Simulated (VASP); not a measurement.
Input of a VASP 6.6.1 run:

Contents of INCAR:

```
PREC = Accurate
ENCUT = 520
EDIFF = 1E-7
ISMEAR = 0
SIGMA = 0.02
LREAL = False
LASPH = True
NELM = 120
ALGO = Normal
ISIF = 2
LWAVE = False
LCHARG = False
GGA = PS
IBRION = 2
NSW = 60
EDIFFG = -0.002
GGA_COMPAT = False
NELMIN = 4
```

The input KPOINTS:

```
Automatic mesh
0
Gamma
  6 6 6
```

Contents of POSCAR:

```
MgS
1.0
    0.0000000000      2.5653969554      2.6068579163
    2.5653969554      0.0000000000      2.6068579163
    2.5653969554      2.5653969554      0.0000000000
Mg S
1 1
Direct
    0.0000000000      0.0000000000      0.0000000000
    0.5000000000      0.5000000000      0.5000000000
```

Potentials or basis: VASP PAW PBE potentials, release 64 (Mg, S).

The run is started by

```bash
$ cat potpaw_PBE.64/Mg/POTCAR potpaw_PBE.64/S/POTCAR > POTCAR
$ mpirun -np 1 vasp_std > vasp.out
```

**Question.** Predict the band gap on the k mesh.

**Answer.** 2.68 eV (least direct gap 3.75 eV).

Stress tensor (GPa, compression positive):
```
 1.61  0.00  0.00
 0.00  1.61  0.00
 0.00  0.00 -0.27
```

Caveat: the cell differs from its parent crystal (strained cell); the PAW data sets were made with another functional, which shifts forces and pressure a little. A k mesh can miss the band edges.

Cost: the PBEsol relaxation behind this (2 atoms in its input) took 10 s on one MPI rank of Intel Xeon 8481C. The host was shared, so the time is rough.
